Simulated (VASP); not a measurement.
**TiCo: single point with PBEsol**

Crystal: TiCo.

```xyz
2
Lattice="2.8503 0.0000 0.0000 0.0000 2.9727 0.0000 0.0000 0.0000 2.9727" Properties=species:S:1:pos:R:3 pbc="T T T"
Ti    0.0000    0.0000    0.0000
Co    1.4252    1.4863    1.4863
```

This cell differs from its parent crystal: uniaxial strain along a: -3.0 %, then relaxed in part.

| Item | Value |
| --- | --- |
| Program | VASP 6.6.1 |
| Task | single point |
| Functional | PBEsol |
| Potentials or basis | VASP PAW PBE potentials, release 64 (Ti_sv, Co) |
| Cutoff | 520 eV |
| k mesh | 18 × 18 × 18 |
| Occupations | gaussian, width 0.1 eV |
| Spin | collinear spin, ferromagnetic start |
| Starting moments | [0.0, 0.75] μB |
| Dipole correction | no |
| Further INCAR settings | ALGO = Fast; EDIFF = 1e-07; NBANDS = 22 |

```yaml
Pressure: 0.6 GPa
Net_moment: 0.52 μB per cell
Site_moments: Ti -0.00; Co +0.54 μB
Valence_electrons_inside_the_program's_atomic_spheres: Ti 10.37; Co 8.39
```

Stress tensor (GPa, compression positive):
```
 3.00  0.00  0.00
 0.00 -0.56  0.00
 0.00  0.00 -0.56
```

Levels at points of the mesh, in eV from the Fermi level:
Spin up:
```
           k point  band 7  band 8  band 9  band 10  band 11  band 12  band 13  band 14  band 15  band 16
(0.00, 0.00, 0.00)   -4.22   -1.89   -1.68    -1.68     0.48     0.80     2.88     2.92     2.92     8.85
(0.50, 0.00, 0.00)   -2.85   -1.92   -1.92    -1.39    -0.73     0.07     0.48     0.48     2.29     4.55
(0.00, 0.50, 0.00)   -2.95   -1.89   -1.74    -1.30    -0.92    -0.33     0.57     0.97     2.44     3.97
(0.50, 0.50, 0.00)   -2.83   -2.83   -1.09    -0.35     0.79     0.90     1.37     2.61     2.75     3.39
(0.00, 0.50, 0.50)   -2.53   -2.53   -1.14    -0.67     0.50     0.50     0.96     2.75     2.75     3.18
(0.50, 0.50, 0.50)   -2.66   -2.33   -2.33    -2.12    -1.10    -1.02     3.29     3.51     7.45     8.75
```
Spin down:
| k point | band 6 | band 7 | band 8 | band 9 | band 10 | band 11 | band 12 | band 13 | band 14 | band 15 |
| --- | --- | --- | --- | --- | --- | --- | --- | --- | --- | --- |
| (0.00, 0.00, 0.00) | -3.96 | -3.85 | -1.55 | -1.34 | -1.34 | 0.80 | 1.12 | 2.96 | 2.99 | 2.99 |
| (0.50, 0.00, 0.00) | -3.76 | -2.21 | -1.57 | -1.57 | -0.99 | -0.78 | 0.50 | 0.50 | 0.72 | 2.31 |
| (0.00, 0.50, 0.00) | -3.98 | -2.29 | -1.52 | -1.37 | -0.96 | -0.91 | 0.31 | 0.58 | 0.99 | 2.46 |
| (0.50, 0.50, 0.00) | -3.92 | -2.57 | -2.56 | -0.29 | 0.25 | 0.79 | 0.92 | 1.48 | 2.75 | 2.88 |
| (0.00, 0.50, 0.50) | -3.88 | -2.26 | -2.26 | -0.36 | -0.08 | 0.51 | 0.51 | 1.09 | 2.87 | 2.87 |
| (0.50, 0.50, 0.50) | -2.48 | -2.35 | -2.31 | -2.31 | -2.11 | -0.31 | -0.19 | 3.27 | 3.49 | 7.62 |

Wall time 7.9 min on 1 thread of Intel Xeon 8259CL, on a shared host, peak memory 0.55 GiB.

Caveat: the cell differs from its parent crystal (uniaxial strain along a: -3.0 %, then relaxed in part); the PAW data sets were made with another functional, which shifts forces and pressure a little.
